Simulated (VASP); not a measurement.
# HfS2 in VASP: single point with PBEsol

Aim: the single point of HfS2 with PBEsol.

Everything below comes from runs of VASP 6.6.1. Logs are shortened: lines on timing, memory, paths and dates and some standing lists are left out, and cuts for length are marked.

### 1 The cell of the first run

The cell holds a slab with vacuum, 3 atoms: a = 3.523 Å, b = 3.523 Å, c = 24.700 Å, α = 90.00°, β = 90.00°, γ = 120.00°.

### 2 Single point, PBEsol

File INCAR:

```
SYSTEM = HfS2
PREC = Accurate
ENCUT = 400
EDIFF = 1E-6
ISMEAR = 0
SIGMA = 0.04
LREAL = .False.
LASPH = .True.
NELM = 120
ALGO = Normal
ISIF = 2
LWAVE = .False.
LCHARG = .False.
LDIPOL = .True.
IDIPOL = 3
DIPOL = 0.5 0.5 0.636
GGA = PS
NBANDS = 18
GGA_COMPAT = .False.
NELMDL = -8
```

File KPOINTS:

```
Automatic mesh
0
Gamma
  12 12 1
  0 0 0
```

File POSCAR:

```
HfS2
1.0
    3.5231397407      0.0000000000      0.0000000000
   -1.7615698703      3.0511285165      0.0000000000
    0.0000000000      0.0000000000     24.7000000000
S Hf
2 1
Direct
    0.3333333333      0.6666666667      0.5756617135
    0.0000000000      0.0000000000      0.6954301105
    0.6666666667      0.3333333333      0.6357355074
```

Potentials or basis: VASP PAW PBE potentials, release 64 (S, Hf_pv).

Launch:

```sh
$ cat potpaw_PBE.64/S/POTCAR potpaw_PBE.64/Hf_pv/POTCAR > POTCAR
$ mpirun -np 1 vasp_std > vasp.out
```

OUTCAR:

```text
SYSTEM = HfS2
   PREC = Accurate
   ENCUT = 400
   EDIFF = 1E-6
   ISMEAR = 0
   LREAL = .False.
   LASPH = .True.
   NELM = 120
   ISIF = 2
   GGA = PS
   NELMDL = -8

 ion  position               nearest neighbor table
   1  0.333  0.667  0.576-   3 2.52   3 2.52   3 2.52
   2  0.000  0.000  0.695-   3 2.51   3 2.51   3 2.51
   3  0.667  0.333  0.636-   2 2.51   2 2.51   2 2.51   1 2.52   1 2.52   1 2.52

  LATTYP: Found a hexagonal cell.
 ALAT       =     3.5231397407
 C/A-ratio  =     7.0107920258

  Lattice vectors:

 A1 = (   3.5231397407,   0.0000000000,   0.0000000000)
 A2 = (  -1.7615698703,   3.0511285165,   0.0000000000)
 A3 = (   0.0000000000,   0.0000000000,  24.7000000000)

Analysis of symmetry for initial positions (statically):
=====================================================================
 Subroutine PRICEL returns:
 Original cell was already a primitive cell.

 Routine SETGRP: Setting up the symmetry group for a
 hexagonal supercell.

 Subroutine GETGRP returns: Found  6 space group operations
 (whereof  6 operations were pure point group operations)
 out of a pool of 24 trial point group operations.

The static configuration has the point symmetry C_3v.

Analysis of symmetry for dynamics (positions and initial velocities):
=====================================================================
 Subroutine PRICEL returns:
 Original cell was already a primitive cell.

 Routine SETGRP: Setting up the symmetry group for a
 hexagonal supercell.

 Subroutine GETGRP returns: Found  6 space group operations
 (whereof  6 operations were pure point group operations)
 out of a pool of 24 trial point group operations.

The dynamic configuration has the point symmetry C_3v.

 Subroutine INISYM returns: Found  6 space group operations
 (whereof  6 operations are pure point group operations),
 and found     1 'primitive' translations

----------------------------------------------------------------------------------------

                                     Primitive cell

  volume of cell :     265.5139

  direct lattice vectors                    reciprocal lattice vectors
     3.523139741  0.000000000  0.000000000     0.283837734  0.163873792  0.000000000
    -1.761569870  3.051128516  0.000000000     0.000000000  0.327747584  0.000000000
     0.000000000  0.000000000 24.700000000     0.000000000  0.000000000  0.040485830

  length of vectors
     3.523139741  3.523139741 24.700000000     0.327747584  0.327747584  0.040485830

[... 76 lines left out ...]
   EDIFF  = 0.1E-05   stopping-criterion for ELM
   LREAL  =      F    real-space projection
[... 7 lines left out ...]
   TEBEG  =    0.0;   TEEND  =   0.0 temperature during run
   PSTRESS=    0.0 pullay stress
   NELECT =      22.0000    total number of electrons
   NUPDOWN=      -1.0000    fix difference up-down
   EMIN   =  10.00;   EMAX   =-10.00  energy-range for DOS
   EFERMI =   0.00;   METHOD = LEGACY
   ISMEAR =     0;   SIGMA  =   0.04  broadening in eV -4-tet -1-fermi 0-gaus
   EFERMI_NEDOS =   21; number of points for ismear=-14 and -15
   IALGO  =     38    algorithm
   IMIX   =      4    mixing-type and parameters
     AMIX     =   0.40;   BMIX     =  1.00
     AMIX_MAG =   1.60;   BMIX_MAG =  1.00
  volume/ion in A,a.u.               =      88.50       597.26
  Fermi-wavevector in a.u.,A,eV,Ry     =   0.713707  1.348711  6.930504  0.509378
  Thomas-Fermi vector in A             =   1.801415
   LORBIT       =      0    0 simple, 1 ext, 2 COOP (PROOUT), +10 PAW based schemes
   GGA     = PS    functional components
   LHFCALC =     F    Hartree Fock is set to
   AEXX    =    0.0000 exact exchange contribution
   IVDW    =     0    specifies the selected vdW correction
   LEPSILON=     F    determine dielectric tensor
   LRPA    =     F    only Hartree local field effects (RPA)
 non-spin polarized calculation
 Gauss-broadening in eV      SIGMA  =   0.04
  energy-cutoff  :      400.00
  volume of cell :      265.51
 maximum number of plane-waves:      4840
 NGX is ok and might be reduce to    24
   NGX = 11   NGY = 11   NGZ = 81

 dipolmoment           0.000000      0.000000      0.000000 electrons x Angstroem

 number of electron      21.9999994 magnetization

 dipolmoment           0.000000      0.000000     -0.001840 electrons x Angstroem

 Free energy of the ion-electron system (eV)
  ---------------------------------------------------
  ext. energy  EPLUGINS =         0.00000000
  ---------------------------------------------------
  free energy    TOTEN  =       -24.00269599 eV

  energy without entropy =      -24.00269599  energy(sigma->0) =      -24.00269599

 E-fermi :  -3.5742     XC(G=0):  -2.7814

 val. band max:       -3.7644383414   @ k =   0.0000   0.0000   0.0000
 cond. band min:      -2.9274210527   @ k =   0.5000   0.0000   0.0000
 fundamental gap:      0.8370172887
 Fermi energy:        -3.5742236788

 k-point     1 :       0.0000    0.0000    0.0000
  band No.  band energies     occupation
      1     -34.3368      2.00000
      2     -34.2006      2.00000
      3     -34.2006      2.00000
      4     -16.9780      2.00000
      5     -15.5189      2.00000
      6      -8.3433      2.00000
[... 376 lines left out ...]
      5     -15.3077      2.00000
      6      -7.7981      2.00000
[... 10 lines left out ...]
     17       4.1007      0.00000
     18       5.3715      0.00000

------------------------ aborting loop because EDIFF is reached ----------------------------------------

 vacuum level on the upper side and lower side of the slab       (xc-potential included)        -0.023         0.007

  FORCE on cell =-STRESS in cart. coord.  units (eV):
  Direction    XX          YY          ZZ          XY          YZ          ZX
  --------------------------------------------------------------------------------------
  -------------------------------------------------------------------------------------
  Total        1.2910541      1.2910541     -0.1719124      0.0000000      0.0000000     -0.0000000
  in kB        7.7905427      7.7905427     -1.0373623      0.0000000      0.0000000     -0.0000000
  external PRESSURE =       4.8479077 kB  Pullay stress =       0.0000000 kB

 VOLUME and BASIS-vectors are now :
 -----------------------------------------------------------------------------
  energy-cutoff  :      400.00
  volume of cell :      265.51
      direct lattice vectors                 reciprocal lattice vectors
     3.523139741  0.000000000  0.000000000     0.283837734  0.163873792  0.000000000
    -1.761569870  3.051128516  0.000000000     0.000000000  0.327747584  0.000000000
     0.000000000  0.000000000 24.700000000     0.000000000  0.000000000  0.040485830

 POSITION                                       TOTAL-FORCE (eV/Angst)
 -----------------------------------------------------------------------------------
     -0.00000      2.03409     14.21884        -0.000000      0.000000      0.095225
      0.00000      0.00000     17.17712         0.000000     -0.000000     -0.003784
      1.76157      1.01704     15.70267         0.000000     -0.000000     -0.091440
 -----------------------------------------------------------------------------------
    total drift:                                0.000000     -0.000000     -0.000286

  FREE ENERGIE OF THE ION-ELECTRON SYSTEM (eV)
  ---------------------------------------------------
  free  energy   TOTEN  =       -24.0026959946 eV

  energy  without entropy=      -24.0026959946  energy(sigma->0) =      -24.00269599

 vacuum level on the upper side and lower side of the slab         2.294         2.325
```

OSZICAR:

```text
N       E                     dE             d eps       ncg     rms          rms(c)
DAV:   1     0.991536457227E+02    0.99154E+02   -0.87137E+03   836   0.734E+02
DAV:   2    -0.138785003832E+02   -0.11303E+03   -0.11038E+03   922   0.163E+02
DAV:   3    -0.253830378146E+02   -0.11505E+02   -0.11448E+02   954   0.516E+01
[... 17 lines left out ...]
DAV:  21    -0.240026637239E+02   -0.22754E-04   -0.36931E-07   814   0.209E-03    0.337E-03
DAV:  22    -0.240026872573E+02   -0.23533E-04   -0.80163E-07   742   0.240E-03    0.117E-03
DAV:  23    -0.240026920962E+02   -0.48389E-05   -0.10369E-07   824   0.903E-04    0.474E-04
DAV:  24    -0.240026955991E+02   -0.35029E-05   -0.10952E-07   744   0.826E-04    0.235E-04
DAV:  25    -0.240026959946E+02   -0.39547E-06   -0.64328E-09   782   0.258E-04
   1 F= -.24002696E+02 E0= -.24002696E+02  d E =-.473387E-13
```

It took 90 s on 1 thread of Intel Xeon (Emerald Rapids), shared host; peak memory 0.29 GiB.

Results:

| Item | Value |
| --- | --- |
| Free energy | -24.0027 eV |
| Largest force | 0.095 eV/Å |
| Band gap on the k mesh | 0.84 eV (least direct gap 1.91 eV) |

Forces in eV/Å, atoms in the order of the input:
```
S    0.000  0.000  0.095
S    0.000  0.000 -0.004
Hf   0.000  0.000 -0.091
```

Caveat: the PAW data sets were made with another functional, which shifts forces and pressure a little; spin-orbit coupling is left out, which moves the levels of the heavy elements.
